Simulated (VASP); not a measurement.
# Ta3N (P-3m1) in VASP: further runs, part 3 of 3

VASP 6.6.1. The steps go on from the part before.

### 4 Single point, PBEsol

Contents of INCAR:

```
PREC = Accurate
ENCUT = 520
EDIFF = 1E-6
ISMEAR = 0
SIGMA = 0.15
LREAL = False
LASPH = True
NELM = 60
ALGO = Normal
ISIF = 2
LWAVE = False
LCHARG = False
GGA = PS
NBANDS = 27
```

Contents of KPOINTS:

```
Automatic mesh
0
Gamma
  24 24 8
```

Contents of POSCAR:

```
Ta3N
1.0
    3.0005045962      0.0000000000      0.0000000000
   -1.5002522981      2.5985132045      0.0000000000
    0.0000000000      0.0000000000      7.4499250813
Ta N
3 1
Direct
    0.0000000000      0.0000000000      0.5000000000
    0.3333333333      0.6666666667      0.1725859860
    0.6666666667      0.3333333333      0.8274140140
    0.0000000000      0.0000000000      0.0000000000
```

Potentials or basis: VASP PAW PBE potentials, release 64 (Ta_pv, N).

Started as:

```sh
$ cat potpaw_PBE.64/Ta_pv/POTCAR potpaw_PBE.64/N/POTCAR > POTCAR
$ mpirun -np 1 vasp_std > vasp.out
```

OUTCAR:

```text
PREC = Accurate
   ENCUT = 520
   EDIFF = 1E-6
   ISMEAR = 0
   LREAL = False
   LASPH = True
   NELM = 60
   ISIF = 2
   GGA = PS

 ion  position               nearest neighbor table
   1  0.000  0.000  0.500-   2 2.99   3 2.99   3 2.99   2 2.99   3 2.99   2 2.99
   2  0.333  0.667  0.173-   4 2.16   4 2.16   4 2.16   1 2.99   1 2.99   1 2.99   3 3.10   3 3.10
                             3 3.10
   3  0.667  0.333  0.827-   4 2.16   4 2.16   4 2.16   1 2.99   1 2.99   1 2.99   2 3.10   2 3.10
                             2 3.10
   4  0.000  0.000  0.000-   2 2.16   3 2.16   3 2.16   2 2.16   3 2.16   2 2.16

  LATTYP: Found a hexagonal cell.
 ALAT       =     3.0005045962
 C/A-ratio  =     2.4828907414

  Lattice vectors:

 A1 = (   3.0005045962,   0.0000000000,   0.0000000000)
 A2 = (  -1.5002522981,   2.5985132045,   0.0000000000)
 A3 = (   0.0000000000,   0.0000000000,   7.4499250813)

Analysis of symmetry for initial positions (statically):
=====================================================================
 Subroutine PRICEL returns:
 Original cell was already a primitive cell.

 Routine SETGRP: Setting up the symmetry group for a
 hexagonal supercell.

 Subroutine GETGRP returns: Found 12 space group operations
 (whereof 12 operations were pure point group operations)
 out of a pool of 24 trial point group operations.

The static configuration has the point symmetry D_3d.

Analysis of symmetry for dynamics (positions and initial velocities):
=====================================================================
 Subroutine PRICEL returns:
 Original cell was already a primitive cell.

 Routine SETGRP: Setting up the symmetry group for a
 hexagonal supercell.

 Subroutine GETGRP returns: Found 12 space group operations
 (whereof 12 operations were pure point group operations)
 out of a pool of 24 trial point group operations.

The dynamic configuration has the point symmetry D_3d.

 Subroutine INISYM returns: Found 12 space group operations
 (whereof 12 operations are pure point group operations),
 and found     1 'primitive' translations

----------------------------------------------------------------------------------------

                                     Primitive cell

  volume of cell :      58.0860

  direct lattice vectors                    reciprocal lattice vectors
     3.000504596  0.000000000  0.000000000     0.333277277  0.192417725  0.000000000
    -1.500252298  2.598513205  0.000000000     0.000000000  0.384835451  0.000000000
     0.000000000  0.000000000  7.449925081     0.000000000  0.000000000  0.134229538

  length of vectors
     3.000504596  3.000504596  7.449925081     0.384835451  0.384835451  0.134229538

  position of ions in fractional coordinates (direct lattice)
     0.000000000  0.000000000  0.500000000
     0.333333333  0.666666667  0.172585986
     0.666666667  0.333333333  0.827414014
     0.000000000  0.000000000  0.000000000

  ion indices of the primitive-cell ions
   primitive index   ion index
                 1           1
                 2           2
                 3           3
                 4           4

----------------------------------------------------------------------------------------
[... 24 lines left out ...]

 Following reciprocal coordinates:
            Coordinates               Weight
  0.000000  0.000000  0.000000      1.000000
  0.041667  0.000000  0.000000      6.000000
  0.083333 -0.000000  0.000000      6.000000
  0.125000 -0.000000  0.000000      6.000000
  0.166667 -0.000000  0.000000      6.000000
  0.208333  0.000000  0.000000      6.000000
[... 16 lines left out ...]
  0.416667  0.041667  0.000000     12.000000
  0.458333  0.041667  0.000000     12.000000
 [... further k-points ...]
   k-points           NKPTS =    449   k-points in BZ     NKDIM =    449   number of bands    NBANDS=     27
   number of dos      NEDOS =    301   number of ions     NIONS =      4
   total plane-waves  NPLWV =  32256
   dimension x,y,z NGX =    24 NGY =   24 NGZ =   56
   dimension x,y,z NGXF=    48 NGYF=   48 NGZF=  112
   ions per type =               3   1
   NGX,Y,Z   is equivalent  to a cutoff of  13.30, 13.30, 12.50 a.u.
   NGXF,Y,Z  is equivalent  to a cutoff of  26.59, 26.59, 24.99 a.u.
 SYSTEM =  unknown system
   PREC   = accura    normal or accurate (medium, high low for compatibility)
   ISTART =      0    job   : 0-new  1-cont  2-samecut
   ICHARG =      2    charge: 1-file 2-atom 10-const
   ISPIN  =      1    spin polarized calculation?
   LNONCOLLINEAR =      F non collinear calculations
   LSORBIT =      F    spin-orbit coupling
   LASPH  =      T    aspherical Exc in radial PAW
   ENCUT  =  520.0 eV  38.22 Ry    6.18 a.u.   5.58  5.58 13.85*2*pi/ulx,y,z
   NELM   =     60;   NELMIN=  2; NELMDL= -5     # of ELM steps
   EDIFF  = 0.1E-05   stopping-criterion for ELM
   LREAL  =      F    real-space projection
   EDIFFG = 0.1E-04   stopping-criterion for IOM
   NSW    =      0    number of steps for IOM
   IBRION =     -1    ionic relax: 0-MD 1-quasi-New 2-CG
   NFREE  =      0    steps in history (QN), initial steepest desc. (CG)
   ISIF   =      2    stress and relaxation
   ISYM   =      2    0-nonsym 1-usesym 2-fastsym
   POTIM  = 0.5000    time-step for ionic-motion
   TEBEG  =    0.0;   TEEND  =   0.0 temperature during run
   PSTRESS=    0.0 pullay stress
   NELECT =      38.0000    total number of electrons
   NUPDOWN=      -1.0000    fix difference up-down
   EMIN   =  10.00;   EMAX   =-10.00  energy-range for DOS
   EFERMI =   0.00;   METHOD = LEGACY
   ISMEAR =     0;   SIGMA  =   0.15  broadening in eV -4-tet -1-fermi 0-gaus
   EFERMI_NEDOS =   21; number of points for ismear=-14 and -15
   IALGO  =     38    algorithm
   IMIX   =      4    mixing-type and parameters
     AMIX     =   0.40;   BMIX     =  1.00
     AMIX_MAG =   1.60;   BMIX_MAG =  1.00
  volume/ion in A,a.u.               =      14.52        98.00
  Fermi-wavevector in a.u.,A,eV,Ry     =   1.421169  2.685620 27.479968  2.019721
  Thomas-Fermi vector in A             =   2.542007
   LORBIT       =      0    0 simple, 1 ext, 2 COOP (PROOUT), +10 PAW based schemes
   GGA     = PS    functional components
   LHFCALC =     F    Hartree Fock is set to
   AEXX    =    0.0000 exact exchange contribution
   IVDW    =     0    specifies the selected vdW correction
   LEPSILON=     F    determine dielectric tensor
   LRPA    =     F    only Hartree local field effects (RPA)
 non-spin polarized calculation
 Gauss-broadening in eV      SIGMA  =   0.15
  energy-cutoff  :      520.00
  volume of cell :       58.09
 maximum number of plane-waves:      1612
 NGX is ok and might be reduce to    24

 number of electron      37.9999995 magnetization

 Free energy of the ion-electron system (eV)
  ---------------------------------------------------
  ext. energy  EPLUGINS =         0.00000000
  ---------------------------------------------------
  free energy    TOTEN  =       -48.43473122 eV

  energy without entropy =      -48.39946975  energy(sigma->0) =      -48.41710048

 E-fermi :   6.7478     XC(G=0): -12.9690

 val. band max:        6.7476722087   @ k =   0.2917  -0.0000   0.1250
 cond. band min:       6.7477896851   @ k =   0.0833   0.0417   0.5000
 fundamental gap:      0.0001174763
 Fermi energy:         6.7477885334

 k-point     1 :       0.0000    0.0000    0.0000
  band No.  band energies     occupation
      1     -28.3820      2.00000
      2     -28.0329      2.00000
      3     -27.6648      2.00000
      4     -27.6648      2.00000
      5     -27.6297      2.00000
      6     -27.6297      2.00000
[... 709 lines left out ...]
     26      11.9882      0.00000
     27      12.3286      0.00000

 [... further k-points ...]

------------------------ aborting loop because EDIFF is reached ----------------------------------------

  FORCE on cell =-STRESS in cart. coord.  units (eV):
  Direction    XX          YY          ZZ          XY          YZ          ZX
  --------------------------------------------------------------------------------------
  -------------------------------------------------------------------------------------
  Total        0.1335124      0.1335124      0.1870775      0.0000000      0.0000000      0.0000000
  in kB        3.6826560      3.6826560      5.1601338      0.0000000      0.0000000      0.0000000
  external PRESSURE =       4.1751486 kB  Pullay stress =       0.0000000 kB

 VOLUME and BASIS-vectors are now :
 -----------------------------------------------------------------------------
  energy-cutoff  :      520.00
  volume of cell :       58.09
      direct lattice vectors                 reciprocal lattice vectors
     3.000504596  0.000000000  0.000000000     0.333277277  0.192417725  0.000000000
    -1.500252298  2.598513205  0.000000000     0.000000000  0.384835451  0.000000000
     0.000000000  0.000000000  7.449925081     0.000000000  0.000000000  0.134229538

 POSITION                                       TOTAL-FORCE (eV/Angst)
 -----------------------------------------------------------------------------------
      0.00000      0.00000      3.72496        -0.000000      0.000000      0.000000
     -0.00000      1.73234      1.28575         0.000000      0.000000      0.057498
      1.50025      0.86617      6.16417        -0.000000     -0.000000     -0.057498
      0.00000      0.00000      0.00000        -0.000000      0.000000      0.000000
 -----------------------------------------------------------------------------------
    total drift:                               -0.000000      0.000000      0.000000

  FREE ENERGIE OF THE ION-ELECTRON SYSTEM (eV)
  ---------------------------------------------------
  free  energy   TOTEN  =       -48.4347312177 eV

  energy  without entropy=      -48.3994697481  energy(sigma->0) =      -48.41710048
```

stdout:

```text
POSCAR found type information on POSCAR TaN
 POSCAR found :  2 types and       4 ions
 scaLAPACK will be used
 -----------------------------------------------------------------------------
|                                                                             |
|                                                                             |
|     You enforced a specific xc type in the INCAR file but a different       |
|     I HOPE YOU KNOW WHAT YOU ARE DOING!                                     |
|                                                                             |
 -----------------------------------------------------------------------------

 LDA part: xc-table for (Slater+PW92), standard interpolation
 POSCAR, INCAR and KPOINTS ok, starting setup
 FFT: planning ... GRIDC
 FFT: planning ... GRID_SOFT
 FFT: planning ... GRID
 WAVECAR not read
 entering main loop
```

Run time: 4.8 min. Hardware: 1 thread of Intel Xeon 6975P-C (Granite Rapids), shared host; peak memory 0.64 GiB.

Results:

```yaml
Free_energy: -48.4347 eV
Pressure: 0.4 GPa
Largest_force: 0.057 eV/Å
Band_gap_on_the_k_mesh: zero (bands 19 and 20 overlap by 0.89 eV)
```

Forces on the atoms (eV/Å):
```
Ta   0.000  0.000  0.000
Ta   0.000  0.000  0.057
Ta   0.000  0.000 -0.057
N    0.000  0.000  0.000
```

Caveat: the PAW data sets were made with another functional, which shifts forces and pressure a little; spin-orbit coupling is left out, which moves the levels of the heavy elements.

### 5 Overview

| k mesh | smearing | gap on the mesh (eV) | pressure (GPa) | largest force (eV/Å) |
| --- | --- | --- | --- | --- |
| 18 × 18 × 6 | gaussian 0.1 eV | none | 0.4 | 0.06 |
| 18 × 18 × 8 | gaussian 0.15 eV | none | 0.4 | 0.06 |
| 24 × 24 × 8 | gaussian 0.15 eV | none | 0.4 | 0.06 |

Alike in all rows: task single point; level PBEsol; potentials or basis VASP PAW PBE potentials, release 64 (Ta_pv, N); no spin polarisation; cell a = 3.001, b = 3.001, c = 7.450 Å, angles 90.0, 90.0, 120.0°, 4 atoms; cutoff (eV) 520.

Caveats: the PAW data sets were made with another functional, which shifts forces and pressure a little; spin-orbit coupling is left out, which moves the levels of the heavy elements.

Absolute energies hang on the potentials; compare differences alone.
